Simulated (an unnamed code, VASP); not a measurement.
## WS2 in VASP and in the unnamed code

INCAR

```
PREC = Accurate
ENCUT = 400
EDIFF = 1E-6
ISMEAR = 0
SIGMA = 0.05
LREAL = False
LASPH = True
NELM = 120
ALGO = Normal
ISIF = 2
LWAVE = False
LCHARG = False
LDIPOL = True
IDIPOL = 3
DIPOL = 0.5 0.5 0.399
GGA = PE
IVDW = 12
NBANDS = 35
GGA_COMPAT = False
NELMDL = -8
```

KPOINTS

```
regular mesh
0
Gamma
  9 9 1
```

The input POSCAR:

```
WS2
1.0
    3.1595943651      0.0000000000      0.0000000000
   -1.5797971825      2.7362889858      0.0000000000
    0.0000000000      0.0000000000     23.8037626951
W S
2 4
Direct
    0.0000000000      0.0000000000      0.2552512706
    0.8333333333      1.6666666667      0.5426798354
    0.3333333333      0.6666666667      0.3214567985
    0.3333333333      0.6666666667      0.1890457428
    0.5000000000      1.0000000000      0.6088853632
    0.5000000000      1.0000000000      0.4764743076
```

Input for the unnamed code:

```yaml
crystal:
  lattice:
    - [3.1595943651, 0.0, 0.0]
    - [-1.5797971825, 2.7362889858, 0.0]
    - [0.0, 0.0, 23.8037626951]
  atoms:
    - { symbol: W, position: [0.0, 0.0, 0.2552512706] }
    - { symbol: S, position: [0.3333333333, 0.6666666667, 0.3214567985] }
    - { symbol: S, position: [0.3333333333, 0.6666666667, 0.1890457428] }
    - { symbol: W, position: [0.8333333333, 1.6666666667, 0.5426798354] }
    - { symbol: S, position: [0.5, 1.0, 0.6088853632] }
    - { symbol: S, position: [0.5, 1.0, 0.4764743076] }
basis:
  ecutwfc: 420
kpoints:
  mp_grid: { grid: [9, 9, 1] }
hamiltonian:
  xc: pbe
  pseudopotentials: { kind: paw, paw: { folder: soft_1 } }
  dispersion: d3bj
scf:
  occupations: { method: gaussian, width: 0.05 }
output:
  forces: true
  eigenvalues: true
efield:
  axis: 3
  dipole_correction: true
  ramp_width: 0.04
```

Alike in both runs: task single point; functional PBE; dispersion D3(BJ); k mesh 9 × 9 × 1; occupations gaussian, width 0.05 eV; no spin polarisation.

|  | VASP | unnamed code |
| --- | --- | --- |
| version | VASP 6.6.1 | unnamed code |
| potentials or method | VASP PAW PBE potentials, release 64 (W_sv, S), cutoff 400 eV | scalar-relativistic, plane waves, PAW |
| valence electrons in the cell | 52 | 52 |

The unnamed code gave:

```
gap on the k mesh at the Fermi level (eV) : 1.81
least direct gap on the mesh (eV)         : 1.92
rms of the force components (eV/Å)        : 0.021
```

What did VASP give for the same quantities?

gap on the k mesh at the Fermi level (eV): 1.82; least direct gap on the mesh (eV): 1.92; rms of the force components (eV/Å): 0.022.

Spin-orbit coupling is off throughout.

Cost of the runs:

- unnamed code: 22 s of wall time on 1 thread of an Arm Neoverse V2, started by `dft run input.yaml --threads 1 --pin off --max-ram 3072MiB --backend cpu --events-out ev --progress --plain --runs-dir out`.

Each time is that of a single run on a shared host, so it is rough. A time includes anything else that the run computed. The unnamed code was a development build. These times show the scale of the cost.
